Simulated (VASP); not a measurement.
Set up this calculation in VASP 6.6.1, as the native input.

| Property | Result |
| --- | --- |
| Task | single point |
| Functional | PBEsol |
| Potentials or basis | VASP PAW PBE potentials, release 64 (V_sv, N) |
| Cutoff | 600 eV |
| k mesh | 18 × 18 × 18 |
| Occupations | gaussian, width 0.1 eV |
| Spin | no spin polarisation |
| Dipole correction | no |
| Further INCAR settings | ALGO = Normal; EDIFF = 1e-06; NBANDS = 16 |

The structure of VN lies in POSCAR:

```
VN
1.0
    0.0000000000      2.0364664716      2.0364664716
    2.0364664716      0.0000000000      2.0364664716
    2.0364664716      2.0364664716      0.0000000000
V N
1 1
Direct
    0.5000000000      0.5000000000      0.5000000000
    0.0000000000      0.0000000000      0.0000000000
```

The input as run:

INCAR

```
PREC = Accurate
ENCUT = 600
EDIFF = 1E-6
ISMEAR = 0
SIGMA = 0.1
LREAL = F
LASPH = T
NELM = 120
ALGO = Normal
ISIF = 2
LWAVE = F
LCHARG = T
GGA = PS
LELF = T
LVHAR = T
NBANDS = 16
GGA_COMPAT = F
```

KPOINTS

```
regular mesh
0
Gamma
  18 18 18
```

Potentials or basis: VASP PAW PBE potentials, release 64 (V_sv, N).

Command:

```sh
$ cat potpaw_PBE.64/V_sv/POTCAR potpaw_PBE.64/N/POTCAR > POTCAR
$ mpirun -np 1 vasp_std > vasp.out
```

Results of the run:

| Quantity | Value |
| --- | --- |
| Pressure | 0.5 GPa |
| Band gap on the k mesh | zero (band 9 reaches 13.03 eV, above the bottom of band 10 at 10.75 eV) |

Caveat: the PAW data sets were made with another functional, which shifts forces and pressure a little; the run has no spin polarisation.

It took 18 s on 1 thread of Intel(R) Xeon(R) 6975P-C (Granite Rapids), on a shared host, peak memory 0.18 GiB.
